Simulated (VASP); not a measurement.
# Nb (Im-3m) in VASP: notebook

Nb is run at these levels: PBE; tasks: electric field gradients.

All numbers are computed with VASP 6.6.1; they aren't measurements. Logs are shortened: lines on timing, memory, paths and dates and some standing lists are left out, and cuts for length are marked.

**1. The cell of the first run**

The structure is cubic, space group Im-3m (No. 229). The conventional cell has a = 3.353 Å, b = 3.353 Å, c = 3.353 Å, α = 90.00°, β = 90.00°, γ = 90.00°. Nb (site symmetry m-3m) has 14 Nb at 2.90 to 3.35 Å within 3.8 Å.

**2. Electric field gradients, PBE (18.85 Å³/atom)**

The input, INCAR:

```
  PREC = Accurate
  ENCUT = 400
  EDIFF = 1E-8
  ISMEAR = -1
  SIGMA = 0.08
  LREAL = False
  LASPH = True
  NELM = 120
  ALGO = Normal
  ISIF = 2
  LWAVE = False
  LCHARG = False
  GGA = PE
  LEFG = True
  NBANDS = 12
  GGA_COMPAT = False
```

The input, KPOINTS:

```
regular mesh
0
Gamma
  16 16 16
```

The input, POSCAR:

```
Nb
1.0
   -1.6766574558      1.6766574558      1.6766574558
    1.6766574558     -1.6766574558      1.6766574558
    1.6766574558      1.6766574558     -1.6766574558
Nb
1
Direct
    0.0000000000      0.0000000000      0.0000000000
```

Potentials or basis: VASP PAW PBE potentials, release 64 (Nb_sv).

The run is started by

```
> cat potpaw_PBE.64/Nb_sv/POTCAR > POTCAR
> mpirun -np 1 vasp_std > vasp.out
```

OUTCAR:

```text
PREC = Accurate
   ENCUT = 400
   EDIFF = 1E-8
   ISMEAR = -1
   LREAL = False
   LASPH = True
   NELM = 120
   ISIF = 2
   GGA = PE

 ion  position               nearest neighbor table
   1  0.000  0.000  0.000-

  LATTYP: Found a body centered cubic cell.
 ALAT       =     3.3533149116

  Lattice vectors:

 A1 = (  -1.6766574558,   1.6766574558,   1.6766574558)
 A2 = (   1.6766574558,  -1.6766574558,   1.6766574558)
 A3 = (   1.6766574558,   1.6766574558,  -1.6766574558)

Analysis of symmetry for initial positions (statically):
=====================================================================
 Subroutine PRICEL returns:
 Original cell was already a primitive cell.

 Routine SETGRP: Setting up the symmetry group for a
 body centered cubic supercell.

 Subroutine GETGRP returns: Found 48 space group operations
 (whereof 48 operations were pure point group operations)
 out of a pool of 48 trial point group operations.

The static configuration has the point symmetry O_h .

Analysis of symmetry for dynamics (positions and initial velocities):
=====================================================================
 Subroutine PRICEL returns:
 Original cell was already a primitive cell.

 Routine SETGRP: Setting up the symmetry group for a
 body centered cubic supercell.

 Subroutine GETGRP returns: Found 48 space group operations
 (whereof 48 operations were pure point group operations)
 out of a pool of 48 trial point group operations.

The dynamic configuration has the point symmetry O_h .

 Subroutine INISYM returns: Found 48 space group operations
 (whereof 48 operations are pure point group operations),
 and found     1 'primitive' translations

----------------------------------------------------------------------------------------

                                     Primitive cell

  volume of cell :      18.8535

  direct lattice vectors                    reciprocal lattice vectors
    -1.676657456  1.676657456  1.676657456     0.000000000  0.298212374  0.298212374
     1.676657456 -1.676657456  1.676657456     0.298212374  0.000000000  0.298212374
     1.676657456  1.676657456 -1.676657456     0.298212374  0.298212374  0.000000000

[... 116 lines left out ...]
   NGX =  9   NGY =  9   NGZ =  9

 number of electron      13.0000002 magnetization

 Free energy of the ion-electron system (eV)
  ---------------------------------------------------
  ext. energy  EPLUGINS =         0.00000000
  ---------------------------------------------------
  free energy    TOTEN  =       -10.21518041 eV

  energy without entropy =      -10.18223480  energy(sigma->0) =      -10.19870760

 E-fermi :  10.5746     XC(G=0): -12.2643

 val. band max:       10.5698677265   @ k =  -0.2500   0.3125   0.1250
 cond. band min:      10.5930593652   @ k =   0.1250   0.0000   0.0000
 fundamental gap:      0.0231916388
 Fermi energy:        10.5745740951

 k-point     1 :       0.0000    0.0000    0.0000
  band No.  band energies     occupation
      1     -43.8630      2.00000
      2     -19.2563      2.00000
      3     -19.2563      2.00000
      4     -19.2563      2.00000
      5       4.7206      2.00000
      6      10.9392      0.02076
      7      10.9392      0.02076
      8      10.9392      0.02076
      9      13.6997      0.00000
     10      13.6997      0.00000
     11      24.6460      0.00000
     12      24.6460      0.00000
[... 331 lines left out ...]
 k-point    24 :       0.2500    0.1875    0.0000
  band No.  band energies     occupation
      1     -43.6828      2.00000
      2     -20.1784      2.00000
      3     -19.6370      2.00000
      4     -19.3581      2.00000
      5       7.9183      2.00000
      6       9.3677      2.00000
      7      10.1242      1.99285
      8      13.1581      0.00000
      9      14.3982      0.00000
     10      16.1526      0.00000
     11      23.1429      0.00000
     12      24.7001      0.00000

 [... further k-points ...]
[... 5 lines left out ...]
  --------------------------------------------------------------------------------------
  -------------------------------------------------------------------------------------
  Total       -0.8281292     -0.8281292     -0.8281292      0.0000000      0.0000000      0.0000000
  in kB      -70.3745502    -70.3745502    -70.3745502      0.0000000      0.0000000      0.0000000
  external PRESSURE =     -70.3745502 kB  Pullay stress =       0.0000000 kB

 VOLUME and BASIS-vectors are now :
 -----------------------------------------------------------------------------
  energy-cutoff  :      400.00
  volume of cell :       18.85
      direct lattice vectors                 reciprocal lattice vectors
    -1.676657456  1.676657456  1.676657456     0.000000000  0.298212374  0.298212374
     1.676657456 -1.676657456  1.676657456     0.298212374  0.000000000  0.298212374
     1.676657456  1.676657456 -1.676657456     0.298212374  0.298212374  0.000000000

 POSITION                                       TOTAL-FORCE (eV/Angst)
 -----------------------------------------------------------------------------------
      0.00000      0.00000      0.00000        -0.000000      0.000000      0.000000
 -----------------------------------------------------------------------------------
    total drift:                                0.000000     -0.000000      0.000000

  FREE ENERGIE OF THE ION-ELECTRON SYSTEM (eV)
  ---------------------------------------------------
  free  energy   TOTEN  =       -10.2151804084 eV

  energy  without entropy=      -10.1822347978  energy(sigma->0) =      -10.19870760

 Electric field gradients (V/A^2)
---------------------------------------------------------------------
 ion       V_xx      V_yy      V_zz      V_xy      V_xz      V_yz
---------------------------------------------------------------------
   1       0.000    -0.000     0.000    -0.000    -0.000    -0.000
---------------------------------------------------------------------

 Electric field gradients after diagonalization (V/A^2)
 (convention: |V_zz| > |V_xx| > |V_yy|)
----------------------------------------------------------------------
 ion       V_xx      V_yy      V_zz     asymmetry (V_yy - V_xx)/ V_zz
----------------------------------------------------------------------
   1       0.000     0.000    -0.000       0.000
----------------------------------------------------------------------

           NMR quadrupolar parameters

 Cq : quadrupolar parameter    Cq=e*Q*V_zz/h
 eta: asymmetry parameters     (V_yy - V_xx)/ V_zz
 Q  : nuclear electric quadrupole moment in mb (millibarn)
----------------------------------------------------------------------
 ion       Cq(MHz)       eta       Q (mb)
----------------------------------------------------------------------
   1      -0.000       0.000       1.000
----------------------------------------------------------------------
```

stdout:

```text
POSCAR found type information on POSCAR Nb
 POSCAR found :  1 types and       1 ions
 scaLAPACK will be used
 LDA part: xc-table for (Slater+PW92), standard interpolation
 POSCAR, INCAR and KPOINTS ok, starting setup
 FFT: planning ... GRIDC
 FFT: planning ... GRID_SOFT
 FFT: planning ... GRID
 WAVECAR not read
 entering main loop
ion   1
```

It took 31 s on 1 thread of Intel Xeon 8481C, shared host; peak memory 0.14 GiB.

Results:

```
Free energy                             : -10.2152 eV
Pressure                                : -7.0 GPa
Band gap on the k mesh                  : zero (an odd number of electrons rules out a gap without spin polarisation)
Largest electric field gradient by atom : under 0.05 V/Å² on every atom
```

Caveat: the cell stands under tension.

**3. Electric field gradients, PBE (18.49 Å³/atom)**

This run uses another cell than the first one, of 18.49 Å³/atom.

The input, INCAR:

```
PREC = Accurate
ENCUT = 400
EDIFF = 1E-8
ISMEAR = -1
SIGMA = 0.08
LREAL = F
LASPH = T
NELM = 120
ALGO = Normal
ISIF = 2
LWAVE = F
LCHARG = F
GGA = PE
LEFG = T
NBANDS = 12
GGA_COMPAT = F
```

KPOINTS is that of step 2.

The input, POSCAR:

```
Nb
1.0
   -1.6658400098      1.6658400098      1.6658400098
    1.6658400098     -1.6658400098      1.6658400098
    1.6658400098      1.6658400098     -1.6658400098
Nb
1
Direct
    0.0000000000      0.0000000000      0.0000000000
```

Potentials or basis: VASP PAW PBE potentials, release 64 (Nb_sv).

The run is started by

```
> cat potpaw_PBE.64/Nb_sv/POTCAR > POTCAR
> mpirun -np 1 vasp_std > vasp.out
```

OUTCAR:

```text
PREC = Accurate
   ENCUT = 400
   EDIFF = 1E-8
   ISMEAR = -1
   LREAL = F
   LASPH = T
   NELM = 120
   ISIF = 2
   GGA = PE

 ion  position               nearest neighbor table
   1  0.000  0.000  0.000-

  LATTYP: Found a body centered cubic cell.
 ALAT       =     3.3316800196

  Lattice vectors:

 A1 = (  -1.6658400098,   1.6658400098,   1.6658400098)
 A2 = (   1.6658400098,  -1.6658400098,   1.6658400098)
 A3 = (   1.6658400098,   1.6658400098,  -1.6658400098)

Analysis of symmetry for initial positions (statically):
=====================================================================
 Subroutine PRICEL returns:
 Original cell was already a primitive cell.

 Routine SETGRP: Setting up the symmetry group for a
 body centered cubic supercell.

 Subroutine GETGRP returns: Found 48 space group operations
 (whereof 48 operations were pure point group operations)
 out of a pool of 48 trial point group operations.

The static configuration has the point symmetry O_h .

Analysis of symmetry for dynamics (positions and initial velocities):
=====================================================================
 Subroutine PRICEL returns:
 Original cell was already a primitive cell.

 Routine SETGRP: Setting up the symmetry group for a
 body centered cubic supercell.

 Subroutine GETGRP returns: Found 48 space group operations
 (whereof 48 operations were pure point group operations)
 out of a pool of 48 trial point group operations.

[... 160 lines left out ...]
      7      11.1985      0.02155
      8      11.1985      0.02155
      9      14.0218      0.00000
     10      14.0218      0.00000
     11      24.9652      0.00000
     12      24.9652      0.00000
[... 331 lines left out ...]
 k-point    24 :       0.2500    0.1875    0.0000
  band No.  band energies     occupation
      1     -43.3763      2.00000
      2     -19.9086      2.00000
      3     -19.3327      2.00000
      4     -19.0363      2.00000
      5       8.1494      2.00000
      6       9.5914      2.00000
      7      10.3905      1.99248
      8      13.4676      0.00000
      9      14.7502      0.00000
     10      16.5533      0.00000
     11      23.6064      0.00000
     12      25.1807      0.00000

 [... further k-points ...]

------------------------ aborting loop because EDIFF is reached ----------------------------------------

  FORCE on cell =-STRESS in cart. coord.  units (eV):
  Direction    XX          YY          ZZ          XY          YZ          ZX
  --------------------------------------------------------------------------------------
  -------------------------------------------------------------------------------------
  Total       -0.4758097     -0.4758097     -0.4758097     -0.0000000     -0.0000000      0.0000000
  in kB      -41.2272167    -41.2272167    -41.2272167     -0.0000000     -0.0000000      0.0000000
  external PRESSURE =     -41.2272167 kB  Pullay stress =       0.0000000 kB

 VOLUME and BASIS-vectors are now :
 -----------------------------------------------------------------------------
  energy-cutoff  :      400.00
  volume of cell :       18.49
      direct lattice vectors                 reciprocal lattice vectors
    -1.665840010  1.665840010  1.665840010     0.000000000  0.300148872  0.300148872
     1.665840010 -1.665840010  1.665840010     0.300148872  0.000000000  0.300148872
     1.665840010  1.665840010 -1.665840010     0.300148872  0.300148872  0.000000000

 POSITION                                       TOTAL-FORCE (eV/Angst)
 -----------------------------------------------------------------------------------
      0.00000      0.00000      0.00000        -0.000000      0.000000      0.000000
 -----------------------------------------------------------------------------------
    total drift:                                0.000000     -0.000000      0.000000

  FREE ENERGIE OF THE ION-ELECTRON SYSTEM (eV)
  ---------------------------------------------------
  free  energy   TOTEN  =       -10.2261768522 eV

  energy  without entropy=      -10.1942237997  energy(sigma->0) =      -10.21020033

 Electric field gradients (V/A^2)
---------------------------------------------------------------------
 ion       V_xx      V_yy      V_zz      V_xy      V_xz      V_yz
---------------------------------------------------------------------
   1       0.000     0.000     0.000     0.000     0.000     0.000
---------------------------------------------------------------------

 Electric field gradients after diagonalization (V/A^2)
 (convention: |V_zz| > |V_xx| > |V_yy|)
----------------------------------------------------------------------
 ion       V_xx      V_yy      V_zz     asymmetry (V_yy - V_xx)/ V_zz
----------------------------------------------------------------------
   1      -0.000    -0.000     0.000       0.000
----------------------------------------------------------------------

           NMR quadrupolar parameters

 Cq : quadrupolar parameter    Cq=e*Q*V_zz/h
 eta: asymmetry parameters     (V_yy - V_xx)/ V_zz
 Q  : nuclear electric quadrupole moment in mb (millibarn)
----------------------------------------------------------------------
 ion       Cq(MHz)       eta       Q (mb)
----------------------------------------------------------------------
   1       0.000       0.000       1.000
----------------------------------------------------------------------
```

Wall time 23 s (1 thread of Intel Xeon 8481C, shared host); peak memory 0.14 GiB.

What came out:

- Free energy: -10.2262 eV
- Pressure: -4.1 GPa
- Band gap on the k mesh: zero (an odd number of electrons rules out a gap without spin polarisation)
- Largest electric field gradient by atom: under 0.05 V/Å² on every atom

Caveat: the cell stands under tension.

**4. Electric field gradients, PBE (17.40 Å³/atom)**

This run uses another cell than the first one, of 17.40 Å³/atom.

The input, INCAR:

```
SYSTEM = Nb
ALGO     = Normal         ! electronic algorithm
EDIFF    = 1E-8           ! SCF threshold, eV
ENCUT    = 400            ! plane-wave cutoff, eV
GGA      = PE             ! functional
GGA_COMPAT= .False.      
ISIF     = 2              ! what is computed and relaxed
ISMEAR   = -1             ! smearing method
LASPH    = .True.         ! aspherical terms in the spheres
LCHARG   = .False.        ! write CHGCAR
LEFG     = .True.       
LREAL    = .False.        ! projectors in reciprocal space
LWAVE    = .False.        ! write WAVECAR
NBANDS   = 12             ! bands
NELM     = 120            ! most SCF steps
PREC     = Accurate       ! precision mode
SIGMA    = 0.08           ! smearing width, eV
```

The input, KPOINTS:

```
k-points
0
Gamma
  16 16 16
  0 0 0
```

The input, POSCAR:

```
Nb
1.0
   -1.6325142308      1.6325142308      1.6325142308
    1.6325142308     -1.6325142308      1.6325142308
    1.6325142308      1.6325142308     -1.6325142308
Nb
1
Direct
    0.0000000000      0.0000000000      0.0000000000
```

Potentials or basis: VASP PAW PBE potentials, release 64 (Nb_sv).

The run is started by

```
> cat potpaw_PBE.64/Nb_sv/POTCAR > POTCAR
> mpirun -np 1 vasp_std > vasp.out
```

OUTCAR:

```text
SYSTEM = Nb
   EDIFF = 1E-8
   ENCUT = 400
   GGA = PE
   ISIF = 2
   ISMEAR = -1
   LASPH = .True.
   LREAL = .False.
   NELM = 120
   PREC = Accurate

 ion  position               nearest neighbor table
   1  0.000  0.000  0.000-

  LATTYP: Found a body centered cubic cell.
 ALAT       =     3.2650284616

  Lattice vectors:

 A1 = (  -1.6325142308,   1.6325142308,   1.6325142308)
 A2 = (   1.6325142308,  -1.6325142308,   1.6325142308)
 A3 = (   1.6325142308,   1.6325142308,  -1.6325142308)

[... 563 lines left out ...]
    total drift:                                0.000000     -0.000000      0.000000

  FREE ENERGIE OF THE ION-ELECTRON SYSTEM (eV)
  ---------------------------------------------------
  free  energy   TOTEN  =       -10.2140335354 eV

  energy  without entropy=      -10.1848941367  energy(sigma->0) =      -10.19946384

 Electric field gradients (V/A^2)
---------------------------------------------------------------------
 ion       V_xx      V_yy      V_zz      V_xy      V_xz      V_yz
---------------------------------------------------------------------
   1      -0.000     0.000     0.000     0.001     0.001     0.001
---------------------------------------------------------------------

 Electric field gradients after diagonalization (V/A^2)
 (convention: |V_zz| > |V_xx| > |V_yy|)
----------------------------------------------------------------------
 ion       V_xx      V_yy      V_zz     asymmetry (V_yy - V_xx)/ V_zz
----------------------------------------------------------------------
   1      -0.001    -0.001     0.001       0.004
----------------------------------------------------------------------

           NMR quadrupolar parameters

 Cq : quadrupolar parameter    Cq=e*Q*V_zz/h
 eta: asymmetry parameters     (V_yy - V_xx)/ V_zz
 Q  : nuclear electric quadrupole moment in mb (millibarn)
----------------------------------------------------------------------
 ion       Cq(MHz)       eta       Q (mb)
----------------------------------------------------------------------
   1       0.000       0.004       1.000
----------------------------------------------------------------------
```

OSZICAR:

```text
N       E                     dE             d eps       ncg     rms          rms(c)
DAV:   1     0.970691193758E+02    0.97069E+02   -0.63811E+03  3552   0.894E+02
DAV:   2    -0.719428070836E+01   -0.10426E+03   -0.10047E+03  4004   0.337E+02
DAV:   3    -0.104388718230E+02   -0.32446E+01   -0.31365E+01  4932   0.522E+01
DAV:   4    -0.105959326394E+02   -0.15706E+00   -0.15647E+00  4648   0.109E+01
DAV:   5    -0.106029646838E+02   -0.70320E-02   -0.70291E-02  5152   0.184E+00    0.778E+00
DAV:   6    -0.102501764715E+02    0.35279E+00   -0.53976E-01  5508   0.903E+00    0.279E+00
DAV:   7    -0.102089991623E+02    0.41177E-01   -0.17235E-01  5744   0.503E+00    0.924E-01
DAV:   8    -0.102139915598E+02   -0.49924E-02   -0.10999E-02  4112   0.136E+00    0.376E-02
DAV:   9    -0.102140294364E+02   -0.37877E-04   -0.71229E-04  5240   0.225E-01    0.368E-02
DAV:  10    -0.102140417570E+02   -0.12321E-04   -0.22444E-05  4164   0.590E-02    0.131E-02
DAV:  11    -0.102140337206E+02    0.80363E-05   -0.35595E-06  4812   0.287E-02    0.285E-03
DAV:  12    -0.102140337086E+02    0.12039E-07   -0.12377E-07  5224   0.397E-03    0.159E-03
DAV:  13    -0.102140335234E+02    0.18515E-06   -0.13330E-08  3556   0.146E-03    0.269E-04
DAV:  14    -0.102140335356E+02   -0.12164E-07   -0.15903E-09  2320   0.544E-04    0.175E-04
DAV:  15    -0.102140335354E+02    0.15871E-09   -0.47018E-10  2228   0.289E-04
   1 F= -.10214034E+02 E0= -.10199464E+02  d E =-.291394E-01
```

It took 21 s on 1 thread of Intel Xeon 8481C, shared host; peak memory 0.13 GiB.

Results:

```yaml
Free_energy: -10.2140 eV
Pressure: 6.5 GPa
Band_gap_on_the_k_mesh: zero (an odd number of electrons rules out a gap without spin polarisation)
Largest_electric_field_gradient_by_atom: under 0.05 V/Å² on every atom
```

Levels at points of the mesh, in eV from the Fermi level:
| k point | band 4 | band 5 | band 6 | band 7 | band 8 | band 9 |
| --- | --- | --- | --- | --- | --- | --- |
| (0.00, 0.00, 0.00) | -29.55 | -6.00 | 0.35 | 0.35 | 0.35 | 3.37 |
| (0.50, 0.00, 0.00) | -29.57 | -3.87 | -1.77 | 2.45 | 3.43 | 4.14 |
| (0.50, 0.50, 0.50) | -30.58 | -3.94 | -3.94 | 5.84 | 5.84 | 5.84 |

Caveat: the cell stands under pressure.

(Continued in part 2 of 2.)

The gap in the log of VASP goes by the Fermi energy; the results here count the filled bands.